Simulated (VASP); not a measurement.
Crystal: Si2Ni.

```
CELL_PARAMETERS angstrom
-0.08526 2.55766 2.52954
2.75046 -0.12830 2.57258
2.77412 2.62436 -0.15196
ATOMIC_POSITIONS crystal
Si 0.25279 0.25051 0.25003
Si 0.74867 0.74997 0.74820
Ni 0.99854 0.99952 0.00178
```

| Property | Result |
| --- | --- |
| Program | VASP 6.6.1 |
| Task | relaxation of cell and atoms |
| Functional | PBEsol |
| Potentials or basis | VASP PAW PBE potentials, release 64 (Si, Ni) |
| Cutoff | 600 eV |
| k mesh | 12 × 12 × 12 |
| Occupations | gaussian, width 0.15 eV |
| Spin | no spin polarisation |

At the start: pressure 1.7 GPa; volume 13.02 Å³/atom.

Task: How do energy, volume and symmetry change on relaxing?

Result: Over 27 steps the energy falls by 44.9 meV/atom and the volume is 13.05 Å³/atom (+0.3 %); space group C2/m (No. 12, to 0.1 Å) before, Fm-3m (No. 225, to 0.1 Å).

Step by step:
| step | energy change (eV) | largest force (eV/Å) | pressure (GPa) | volume (Å³) |
| --- | --- | --- | --- | --- |
| 1 | 0.0000 | 0.6186 | 1.73 | 39.06 |
| 2 | -0.1046 | 0.3888 | -2.01 | 39.77 |
| 3 | -0.1126 | 0.2172 | -1.73 | 39.62 |
| 4 | -0.1228 | 0.1937 | 1.17 | 38.89 |
| 5 | -0.1228 | 0.1935 | 1.17 | 38.86 |
| 6 | -0.1310 | 0.0892 | 0.52 | 39.01 |
| 7 | -0.1334 | 0.0825 | 0.07 | 39.13 |
| 8 | -0.1334 | 0.0924 | -0.08 | 39.15 |
| 9 | -0.1347 | 0.0172 | -0.03 | 39.15 |
| 10 | -0.1347 | 0.0195 | -0.19 | 39.15 |
| 11 | -0.1346 | 0.0063 | 0.26 | 39.05 |
| 12 | -0.1347 | 0.0165 | -0.11 | 39.12 |
| 13 | -0.1347 | 0.0058 | 0.14 | 39.09 |
| 14 | -0.1347 | 0.0100 | 0.10 | 39.10 |
| 15 | -0.1347 | 0.0103 | 0.13 | 39.10 |
| 16 | -0.1347 | 0.0127 | 0.04 | 39.11 |
| 17 | -0.1347 | 0.0103 | 0.22 | 39.11 |
| 18 | -0.1347 | 0.0118 | 0.11 | 39.11 |
| 19 | -0.1347 | 0.0108 | 0.03 | 39.12 |
| 20 | -0.1347 | 0.0091 | 0.48 | 39.12 |
| 21 | -0.1347 | 0.0100 | -0.10 | 39.12 |
| 22 | -0.1347 | 0.0094 | 0.23 | 39.12 |
| 23 | -0.1347 | 0.0132 | 0.07 | 39.15 |
| 24 | -0.1347 | 0.0137 | -0.12 | 39.16 |
| 25 | -0.1347 | 0.0128 | 0.03 | 39.15 |
| 26 | -0.1347 | 0.0103 | -0.36 | 39.15 |
| 27 | -0.1347 | 0.0076 | -0.08 | 39.16 |

Final structure:
```
Si Ni
1.0
    -0.00037    2.69475    2.69504
     2.69573    0.00057    2.69580
     2.69630    2.69556    0.00184
Si Ni
2 1
Direct
  0.24981 0.25002 0.25002
  0.75025 0.75001 0.74989
  0.99994 0.99997 0.00009
```

Caveat: the PAW data sets were made with another functional, which shifts forces and pressure a little.

The PBEsol cell relaxation behind this (3 atoms in its input) took 1.8 h of wall time on one MPI rank of virtual AMD Turin. The command was `mpirun -np 1 vasp_std > vasp.out`. The host was shared with other jobs.
